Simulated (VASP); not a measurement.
Input of a VASP 6.6.1 run:

File POSCAR:

```
ZnGeP2
1.0
   -2.7233506278      2.7233506278      5.3655497236
    2.7233506278     -2.7233506278      5.3655497236
    2.7233506278      2.7233506278     -5.3655497236
Zn P Ge
2 4 2
Direct
    0.0000000000      0.0000000000      0.0000000000
    0.7500000000      0.2500000000      0.5000000000
    0.3750000000      0.3792093090      0.5042093090
    0.1292093090      0.6250000000      0.0042093090
    0.8750000000      0.8707906910      0.4957906910
    0.6207906910      0.1250000000     -0.0042093090
    0.5000000000      0.5000000000      0.0000000000
    0.2500000000      0.7500000000      0.5000000000
```

Contents of INCAR.step1:

```
PREC     = Accurate       # precision mode
ENCUT    = 550            # plane-wave cutoff, eV
ISMEAR   = -1             # smearing method
SIGMA    = 0.02           # smearing width, eV
LREAL    = False          # projectors in reciprocal space
LASPH    = True           # aspherical terms in the spheres
NELM     = 120            # most SCF steps
NBANDS   = 46             # bands
GGA      = PE             # functional
ALGO     = Normal         # electronic algorithm
EDIFF    = 1E-5           # SCF threshold, eV
LWAVE    = True           # write WAVECAR
LCHARG   = False          # write CHGCAR
GGA_COMPAT= False
```

Contents of INCAR.step2:

```
PREC     = Accurate       # precision mode
ENCUT    = 550            # plane-wave cutoff, eV
EDIFF    = 1E-6           # SCF threshold, eV
ISMEAR   = -1             # smearing method
SIGMA    = 0.02           # smearing width, eV
LREAL    = False          # projectors in reciprocal space
LASPH    = True           # aspherical terms in the spheres
NELM     = 120            # most SCF steps
ALGO     = Normal         # electronic algorithm
ISIF     = 2              # what is computed and relaxed
LWAVE    = False          # write WAVECAR
LCHARG   = False          # write CHGCAR
METAGGA  = R2SCAN         # meta-GGA
LMIXTAU  = True         
NBANDS   = 46             # bands
ISTART   = 1            
GGA_COMPAT= False
```

KPOINTS

```
regular mesh
0
Gamma
  6 6 6
```

Potentials or basis: VASP PAW PBE potentials, release 64 (Zn, P, Ge_d).

Command:

```bash
$ cat potpaw_PBE.64/Zn/POTCAR potpaw_PBE.64/P/POTCAR potpaw_PBE.64/Ge_d/POTCAR > POTCAR
$ cp INCAR.step1 INCAR
$ mpirun -np 1 vasp_std > vasp.out
$ cp INCAR.step2 INCAR
$ mpirun -np 1 vasp_std > vasp.out
```

(1) Estimate the band gap on the k mesh.

(2) Predict the largest force.

## Answers

(1) 1.50 eV (least direct gap 1.63 eV).

(2) 0.012 eV/Å.

Caveat: the PAW data sets were made with another functional, which shifts forces and pressure a little.

Run time: a run of the r2SCAN single point behind this (8 atoms in its input) took 13 min on one MPI rank of Intel Xeon 6975P-C (Granite Rapids). The host was shared with other jobs.
